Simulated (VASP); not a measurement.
# SiH3NF4 in VASP: a series of runs

Runs on SiH3NF4. Level: PBE+D3(BJ). Tasks: single point, relaxation of the atoms.

Everything below comes from runs of VASP 6.6.1. Logs are shortened: lines on timing, memory, paths and dates and some standing lists are left out, and cuts for length are marked.

### Step 1. The cell of the first run

The cell holds a disordered packing, 27 atoms: a = 7.785 Å, b = 7.785 Å, c = 7.785 Å, α = 90.00°, β = 90.00°, γ = 90.00°.

### Step 2. Single point, PBE+D3(BJ)

Contents of INCAR:

```
SYSTEM = SiH3NF4
ALGO = Normal
EDIFF = 1E-6
ENCUT = 520
GGA = PE
ISIF = 2
ISMEAR = -1
IVDW = 12
LASPH = .True.
LCHARG = .False.
LREAL = Auto
LWAVE = .False.
NBANDS = 79
NELM = 80
PREC = Accurate
SIGMA = 0.02
```

Contents of KPOINTS:

```
k-points
0
Gamma
  1 1 1
  0 0 0
```

Contents of POSCAR:

```
SiH3NF4
1.0
    7.7854430000      0.0000000000      0.0000000000
    0.0000000000      7.7854430000      0.0000000000
    0.0000000000      0.0000000000      7.7854430000
N H Si F
3 9 3 12
Direct
    0.8788453014      0.3163853361      0.7255849153
    0.6321156034      0.1505630444      0.4496853936
    0.3983845235      0.7156946625     -0.1372433142
    0.8073143686      0.2300318684      0.6560834111
    0.8077639256      0.4297379096      0.7389560234
    0.9795075245      0.3610584523      0.6559421217
    0.5173501367      0.1933865549      0.3966633626
    0.7158616408      0.1522328273      0.3456836046
    0.6128617215      0.0314432974      0.4898757848
    0.4550286991      0.8343520080     -0.1286118208
    0.2860723532      0.7217315701     -0.0742796524
    0.4659850441      0.6359304153     -0.0571579549
    0.8928457893      0.6852147013      0.2641596631
    0.3876850681      0.5989768341      0.5398408286
   -0.0020936509      0.2348613945     -0.0434272013
    0.9684098901      0.5355250819      0.3778975711
    1.0186960459      0.7555254081      0.1176426313
    0.7240178883      0.6338752978      0.1679930095
    0.8417761199      0.8404659825      0.3910246341
    0.5896645830      0.6067734360      0.5639756145
    0.2958598502      0.7815483332      0.5095792237
    0.3875437788      0.5130343900      0.3569739063
    0.2736517370      0.4661134890      0.6486464547
    0.0406142592      0.4357362837     -0.0279624422
   -0.1876065370      0.1693031469      0.0207566865
    0.1028072519      0.0999043985     -0.1637414852
    0.1010989355      0.1777419731      0.1312449401
```

Potentials or basis: VASP PAW PBE potentials, release 64 (N, H, Si, F).

Launch:

```sh
> cat potpaw_PBE.64/N/POTCAR potpaw_PBE.64/H/POTCAR potpaw_PBE.64/Si/POTCAR potpaw_PBE.64/F/POTCAR > POTCAR
> mpirun -np 1 vasp_gam > vasp.out
```

OUTCAR:

```text
SYSTEM = SiH3NF4
   EDIFF = 1E-6
   ENCUT = 520
   GGA = PE
   ISIF = 2
   ISMEAR = -1
   IVDW = 12
   LASPH = .True.
   LREAL = Auto
   NELM = 80
   PREC = Accurate
 IVDW          = 12

 ion  position               nearest neighbor table
   1  0.879  0.316  0.726-   6 1.01   4 1.03   5 1.05  15 2.12
   2  0.632  0.151  0.450-   9 0.99   7 1.04   8 1.04
   3  0.398  0.716  0.863-  11 1.00  12 1.03  10 1.03
   4  0.807  0.230  0.656-   1 1.03
   5  0.808  0.430  0.739-   1 1.05
   6  0.980  0.361  0.656-   1 1.01
   7  0.517  0.193  0.397-   2 1.04
   8  0.716  0.152  0.346-   2 1.04
   9  0.613  0.031  0.490-   2 0.99
  10  0.455  0.834  0.871-   3 1.03
  11  0.286  0.722  0.926-   3 1.00
  12  0.466  0.636  0.943-   3 1.03
  13  0.893  0.685  0.264-  18 1.56  16 1.58  17 1.60  19 1.61
  14  0.388  0.599  0.540-  22 1.57  20 1.58  23 1.60  21 1.61
  15  0.998  0.235  0.957-  24 1.60  25 1.61  26 1.63  27 1.64   1 2.12
  16  0.968  0.536  0.378-  13 1.58
  17  0.019  0.756  0.118-  13 1.60
  18  0.724  0.634  0.168-  13 1.56
  19  0.842  0.840  0.391-  13 1.61
  20  0.590  0.607  0.564-  14 1.58
  21  0.296  0.782  0.510-  14 1.61
  22  0.388  0.513  0.357-  14 1.57
  23  0.274  0.466  0.649-  14 1.60
  24  0.041  0.436  0.972-  15 1.60
  25  0.812  0.169  0.021-  15 1.61
  26  0.103  0.100  0.836-  15 1.63
  27  0.101  0.178  0.131-  15 1.64

  LATTYP: Found a simple cubic cell.
 ALAT       =     7.7854430000

  Lattice vectors:

 A1 = (   7.7854430000,   0.0000000000,   0.0000000000)
 A2 = (   0.0000000000,   7.7854430000,   0.0000000000)
 A3 = (   0.0000000000,   0.0000000000,   7.7854430000)

Analysis of symmetry for initial positions (statically):
=====================================================================
 Subroutine PRICEL returns:
 Original cell was already a primitive cell.

 Routine SETGRP: Setting up the symmetry group for a
 simple cubic supercell.

 Subroutine GETGRP returns: Found  1 space group operations
 (whereof  1 operations were pure point group operations)
 out of a pool of 48 trial point group operations.

The static configuration has the point symmetry C_1 .

Analysis of symmetry for dynamics (positions and initial velocities):
=====================================================================
 Subroutine PRICEL returns:
 Original cell was already a primitive cell.

 Routine SETGRP: Setting up the symmetry group for a
 simple cubic supercell.

 Subroutine GETGRP returns: Found  1 space group operations
 (whereof  1 operations were pure point group operations)
 out of a pool of 48 trial point group operations.

The dynamic configuration has the point symmetry C_1 .

 Subroutine INISYM returns: Found  1 space group operations
 (whereof  1 operations are pure point group operations),
 and found     1 'primitive' translations

----------------------------------------------------------------------------------------

                                     Primitive cell

  volume of cell :     471.9000

  direct lattice vectors                    reciprocal lattice vectors
     7.785443000  0.000000000  0.000000000     0.128444843  0.000000000  0.000000000
     0.000000000  7.785443000  0.000000000     0.000000000  0.128444843  0.000000000
     0.000000000  0.000000000  7.785443000     0.000000000  0.000000000  0.128444843

  length of vectors
     7.785443000  7.785443000  7.785443000     0.128444843  0.128444843  0.128444843

  position of ions in fractional coordinates (direct lattice)
     0.878845301  0.316385336  0.725584915
     0.632115603  0.150563044  0.449685394
     0.398384523  0.715694662  0.862756686
     0.807314369  0.230031868  0.656083411
     0.807763926  0.429737910  0.738956023
     0.979507525  0.361058452  0.655942122
[... 19 lines left out ...]
     0.102807252  0.099904399  0.836258515
     0.101098935  0.177741973  0.131244940

  ion indices of the primitive-cell ions
   primitive index   ion index
                 1           1
                 2           2
                 3           3
                 4           4
                 5           5
                 6           6
[... 19 lines left out ...]
                26          26
                27          27

----------------------------------------------------------------------------------------

 KPOINTS: k-points

Automatic generation of k-mesh.
 Grid dimensions read from file:
 generate k-points for:    1    1    1

 Generating k-lattice:

  Cartesian coordinates                     Fractional coordinates (reciprocal lattice)
     0.128444843  0.000000000  0.000000000     1.000000000  0.000000000  0.000000000
     0.000000000  0.128444843  0.000000000     0.000000000  1.000000000  0.000000000
     0.000000000  0.000000000  0.128444843     0.000000000  0.000000000  1.000000000

  Length of vectors
     0.128444843  0.128444843  0.128444843

  Shift w.r.t. Gamma in fractional coordinates (k-lattice)
     0.000000000  0.000000000  0.000000000

 Subroutine IBZKPT returns following result:
 ===========================================

 Found      1 irreducible k-points:

 Following reciprocal coordinates:
            Coordinates               Weight
  0.000000  0.000000  0.000000      1.000000
   k-points           NKPTS =      1   k-points in BZ     NKDIM =      1   number of bands    NBANDS=     79
   number of dos      NEDOS =    301   number of ions     NIONS =     27
   total plane-waves  NPLWV = 216000
   dimension x,y,z NGX =    60 NGY =   60 NGZ =   60
   dimension x,y,z NGXF=   120 NGYF=  120 NGZF=  120
   ions per type =               3   9   3  12
   NGX,Y,Z   is equivalent  to a cutoff of  12.81, 12.81, 12.81 a.u.
   NGXF,Y,Z  is equivalent  to a cutoff of  25.62, 25.62, 25.62 a.u.
 SYSTEM =  SiH3NF4
   PREC   = accura    normal or accurate (medium, high low for compatibility)
   ISTART =      0    job   : 0-new  1-cont  2-samecut
   ICHARG =      2    charge: 1-file 2-atom 10-const
   ISPIN  =      1    spin polarized calculation?
   LNONCOLLINEAR =      F non collinear calculations
   LSORBIT =      F    spin-orbit coupling
   LASPH  =      T    aspherical Exc in radial PAW
   ENCUT  =  520.0 eV  38.22 Ry    6.18 a.u.  14.48 14.48 14.48*2*pi/ulx,y,z
   NELM   =     80;   NELMIN=  2; NELMDL= -5     # of ELM steps
   EDIFF  = 0.1E-05   stopping-criterion for ELM
   LREAL  =      T    real-space projection
   EDIFFG = 0.1E-04   stopping-criterion for IOM
   NSW    =      0    number of steps for IOM
   IBRION =     -1    ionic relax: 0-MD 1-quasi-New 2-CG
   NFREE  =      0    steps in history (QN), initial steepest desc. (CG)
   ISIF   =      2    stress and relaxation
   ISYM   =      2    0-nonsym 1-usesym 2-fastsym
   POTIM  = 0.5000    time-step for ionic-motion
   TEBEG  =    0.0;   TEEND  =   0.0 temperature during run
   PSTRESS=    0.0 pullay stress
   NELECT =     120.0000    total number of electrons
   NUPDOWN=      -1.0000    fix difference up-down
   EMIN   =  10.00;   EMAX   =-10.00  energy-range for DOS
   EFERMI =   0.00;   METHOD = LEGACY
   ISMEAR =    -1;   SIGMA  =   0.02  broadening in eV -4-tet -1-fermi 0-gaus
   EFERMI_NEDOS =   21; number of points for ismear=-14 and -15
   IALGO  =     38    algorithm
   IMIX   =      4    mixing-type and parameters
     AMIX     =   0.40;   BMIX     =  1.00
     AMIX_MAG =   1.60;   BMIX_MAG =  1.00
  volume/ion in A,a.u.               =      17.48       117.95
  Fermi-wavevector in a.u.,A,eV,Ry     =   1.037175  1.959976 14.636214  1.075731
  Thomas-Fermi vector in A             =   2.171600
   LORBIT       =      0    0 simple, 1 ext, 2 COOP (PROOUT), +10 PAW based schemes
   GGA     = PE    functional components
   LHFCALC =     F    Hartree Fock is set to
   AEXX    =    0.0000 exact exchange contribution
   IVDW    =    12    specifies the selected vdW correction
   LEPSILON=     F    determine dielectric tensor
   LRPA    =     F    only Hartree local field effects (RPA)
 non-spin polarized calculation
  energy-cutoff  :      520.00
  volume of cell :      471.90
 maximum number of plane-waves:      6399
 NGX is ok and might be reduce to    60
   NGX = 29   NGY = 29   NGZ = 29

 number of electron     119.9999998 magnetization

 Free energy of the ion-electron system (eV)
  ---------------------------------------------------
  ext. energy  EPLUGINS =         0.00000000
  ---------------------------------------------------
  free energy    TOTEN  =      -144.23496638 eV

  energy without entropy =     -144.23496638  energy(sigma->0) =     -144.23496638

 E-fermi :  -2.3299     XC(G=0):  -6.1569

 val. band max:       -2.9157625032   @ k =   0.0000   0.0000   0.0000
 cond. band min:       1.1633165530   @ k =   0.0000   0.0000   0.0000
 fundamental gap:      4.0790790562
 Fermi energy:        -2.3298647769

 k-point     1 :       0.0000    0.0000    0.0000
  band No.  band energies     occupation
      1     -28.0767      2.00000
      2     -27.5524      2.00000
      3     -27.4193      2.00000
      4     -26.9921      2.00000
      5     -26.8326      2.00000
      6     -26.7994      2.00000
[... 64 lines left out ...]
     71       5.5120      0.00000
     72       5.7127      0.00000
 [bands above 72 left out]

------------------------ aborting loop because EDIFF is reached ----------------------------------------

 Edisp (eV)   -1.01735

 E8    (eV) :    -0.2692

  FORCE on cell =-STRESS in cart. coord.  units (eV):
  Direction    XX          YY          ZZ          XY          YZ          ZX
  --------------------------------------------------------------------------------------
  -------------------------------------------------------------------------------------
  Total       0.25461    -1.42416    -3.56814     2.10606     2.03633     0.77240
  in kB       0.86445    -4.83525   -12.11442     7.15042     6.91369     2.62244
  external pressure =       -5.36 kB  Pullay stress =        0.00 kB

 VOLUME and BASIS-vectors are now :
 -----------------------------------------------------------------------------
  energy-cutoff  :      520.00
  volume of cell :      471.90
      direct lattice vectors                 reciprocal lattice vectors
     7.785443000  0.000000000  0.000000000     0.128444843  0.000000000  0.000000000
     0.000000000  7.785443000  0.000000000     0.000000000  0.128444843  0.000000000
     0.000000000  0.000000000  7.785443000     0.000000000  0.000000000  0.128444843

 POSITION                                       TOTAL-FORCE (eV/Angst)
 -----------------------------------------------------------------------------------
      6.84220      2.46320      5.64900         0.088159      0.994174      1.153281
      4.92130      1.17220      3.50100        -0.034360      1.907926     -1.166366
      3.10160      5.57200      6.71694         0.921175     -0.301871     -0.392615
      6.28530      1.79090      5.10790        -0.166344      0.083803     -0.352070
      6.28880      3.34570      5.75310         0.055402     -0.999668      0.151095
      7.62590      2.81100      5.10680         0.386821     -0.347132     -0.574049
[... 19 lines left out ...]
      0.80040      0.77780      6.51064        -0.156815      0.332840     -0.220527
      0.78710      1.38380      1.02180        -0.007885      0.227017      0.138018
 -----------------------------------------------------------------------------------
    total drift:                               -0.010229      0.002916      0.007267

  FREE ENERGIE OF THE ION-ELECTRON SYSTEM (eV)
  ---------------------------------------------------
  free  energy   TOTEN  =      -145.2523204993 eV

  energy  without entropy=     -145.2523204993  energy(sigma->0) =     -145.25232050
```

Run time: 52 s. Hardware: 1 thread of AMD EPYC 9R14 (Zen 4), shared host; peak memory 0.42 GiB.

Results:

```yaml
Free_energy: -145.2523 eV
Pressure: -0.5 GPa
Largest_force: 2.236 eV/Å
Dispersion_energy_per_atom: -0.038 eV
```

Forces in eV/Å, atoms in the order of the input:
```
N    0.088  0.994  1.153
N   -0.034  1.908 -1.166
N    0.921 -0.302 -0.393
H   -0.166  0.084 -0.352
H    0.055 -1.000  0.151
H    0.387 -0.347 -0.574
H    0.464 -0.174  0.492
H   -0.322 -0.381  0.649
H   -0.085 -1.329  0.091
H   -0.146 -0.132  0.038
H   -1.053  0.339  0.030
H    0.348  0.022 -0.257
Si   0.356  1.655  0.052
Si  -0.863  0.603  1.090
Si  -0.076 -1.025 -0.544
F    0.122 -0.115 -0.150
F   -0.081 -0.263  0.765
F   -0.681 -0.569 -0.298
F    0.437 -0.624 -0.422
F    0.561  0.215  0.727
F    0.294 -0.425  0.178
F   -0.350 -0.485 -1.235
F    0.216  0.107 -0.110
F    0.212  0.634  0.160
F   -0.439  0.050  0.010
F   -0.157  0.333 -0.221
F   -0.008  0.227  0.138
```

Caveat: the k points lie up to 0.81 Å⁻¹ apart, too coarse for converged energies, forces and pressures.

### Step 3. Single point, PBE+D3(BJ)

Contents of INCAR:

```
PREC = Accurate
ENCUT = 520
EDIFF = 1E-6
ISMEAR = -1
SIGMA = 0.02
LREAL = Auto
LASPH = T
NELM = 100
ALGO = Normal
ISIF = 2
LWAVE = F
LCHARG = F
GGA = PE
IVDW = 12
NBANDS = 79
```

Contents of KPOINTS:

```
Automatic mesh
0
Gamma
  1 1 1
```

Contents of POSCAR:

```
SiH3NF4
1.0
    7.7854430000      0.0000000000      0.0000000000
    0.0000000000      7.7854430000      0.0000000000
    0.0000000000      0.0000000000      7.7854430000
N H Si F
3 9 3 12
Direct
    0.8832381150      0.3043628988      0.7410239854
    0.6373176196      0.1629965051      0.4423768821
    0.3881603141      0.6930369922     -0.1955701172
    0.8084960612      0.2159414692      0.6769300090
    0.8004168806      0.4131556804      0.7558978982
    0.9772212063      0.3385549159      0.6539769156
    0.6151865732      0.2821933190      0.3867602653
    0.6993693230      0.0909646375      0.3523370475
    0.5159243989      0.1048752139      0.4411052781
    0.4441751099      0.8134797211     -0.1778575734
    0.2748719630      0.6889010683     -0.1348028622
    0.4565571927      0.6205684121     -0.1145984885
    0.8951963299      0.6916626324      0.2769913029
    0.3884043593      0.6131699892      0.5673537138
   -0.0048166816      0.2232114473     -0.0413207058
    0.9822177107      0.5450171557      0.3822133179
    1.0261586913      0.7543565601      0.1362928224
    0.7277684777      0.6230730865      0.1786025535
    0.8585510163      0.8400549590      0.4087371778
    0.6033439587      0.6162012875      0.5873654203
    0.3062510380      0.7999031012      0.5327506733
    0.3792462420      0.5352681922      0.3748277394
    0.2758481438      0.4596270244      0.6495198796
    0.0238778962      0.4219284632     -0.0012587595
   -0.1979463468      0.1482510372      0.0142702220
    0.1235382495      0.1146498664     -0.1647433550
    0.0914270389      0.1690591017      0.1399278114
```

Potentials or basis: VASP PAW PBE potentials, release 64 (N, H, Si, F).

Launch:

```sh
> cat potpaw_PBE.64/N/POTCAR potpaw_PBE.64/H/POTCAR potpaw_PBE.64/Si/POTCAR potpaw_PBE.64/F/POTCAR > POTCAR
> mpirun -np 1 vasp_gam > vasp.out
```

Run time: 57 s. Hardware: 1 thread of AMD EPYC 9R14 (Zen 4), shared host; peak memory 0.42 GiB.

It converged, with:

- Free energy: -145.5241 eV
- Pressure: -0.3 GPa
- Largest force: 1.934 eV/Å
- Dispersion energy per atom: -0.038 eV

Forces on the atoms (eV/Å):
```
N   -0.630  1.086 -0.016
N   -1.160 -0.013 -0.145
N    1.280  1.226  0.776
H   -0.184 -0.201 -0.199
H    1.130 -1.240 -0.118
H   -0.170  0.099  0.182
H    0.146 -0.542  0.134
H    0.422  0.189 -0.118
H    0.620  0.498  0.309
H   -0.668 -0.386 -0.284
H   -1.320  0.465  0.074
H    0.981 -1.033  0.460
Si  -0.149 -0.141 -0.751
Si   0.977  0.276  0.530
Si  -0.976 -0.879  0.503
F    0.159 -0.877  0.513
F    0.139  0.329 -0.278
F    0.309  0.340  0.436
F   -0.384  0.396  0.022
F   -0.945 -0.289 -0.303
F   -0.270  0.232 -0.769
F    0.307  0.159 -0.318
F   -0.393 -0.699  0.015
F    0.180  1.403 -0.113
F    0.908  0.122 -0.307
F   -0.110 -0.083  0.015
F   -0.199 -0.436 -0.250
```

Stress tensor (GPa, compression positive):
```
-1.63 -0.49 -0.30
-0.49  0.68 -0.35
-0.30 -0.35 -0.05
```

Levels at points of the mesh, in eV from the Fermi level:
| k point | band 56 | band 57 | band 58 | band 59 | band 60 | band 61 | band 62 | band 63 | band 64 | band 65 |
| --- | --- | --- | --- | --- | --- | --- | --- | --- | --- | --- |
| (0.00, 0.00, 0.00) | -2.77 | -2.44 | -2.28 | -2.18 | -0.48 | 3.74 | 5.92 | 6.36 | 6.38 | 6.59 |

Caveat: the k points lie up to 0.81 Å⁻¹ apart, too coarse for converged energies, forces and pressures.

(Part 1 of 2 ends here.)
